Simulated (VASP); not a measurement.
HfH2, 3 atoms in the cell. It takes space group I4/mmm (No. 139, tetragonal). Conventional cell: a = 3.513 Å, b = 3.513 Å, c = 4.361 Å, α = 90.00°, β = 90.00°, γ = 90.00°. Hf (site symmetry 4/mmm) has 8 H at 2.07 Å within 2.7 Å. Within 2.7 Å of H (site symmetry -4m2) lie 4 Hf at 2.07 Å and 6 H at 2.18 to 2.48 Å.  This cell differs from its parent crystal: equal xx and yy strain of +1 %.

```yaml
Program: VASP 6.6.1
Task: electric field gradients
Functional: LDA
Potentials_or_basis: VASP PAW LDA potentials, release 64 (Hf_pv, H)
Cutoff: 400 eV
k_mesh: 12 × 12 × 12
Occupations: fermi-dirac, width 0.03 eV
Spin: no spin polarisation
Dipole_correction: no
Further_INCAR_settings: ALGO = Normal; EDIFF = 1e-08; NBANDS = 13
```

Potentials or basis: VASP PAW LDA potentials, release 64 (Hf_pv, H).

The run is started by

```console
$ cat potpaw_LDA.64/Hf_pv/POTCAR potpaw_LDA.64/H/POTCAR > POTCAR
$ mpirun -np 1 vasp_std > vasp.out
```

Hardware: 1 thread of Intel Xeon 8481C, with other jobs on the host.

Problem. How long does it take, and how much memory?

Solution. It took 24 s on 1 thread of Intel Xeon 8481C, with other jobs on the host, peak memory 0.16 GiB. Counts: scf iterations 14, k points 163.
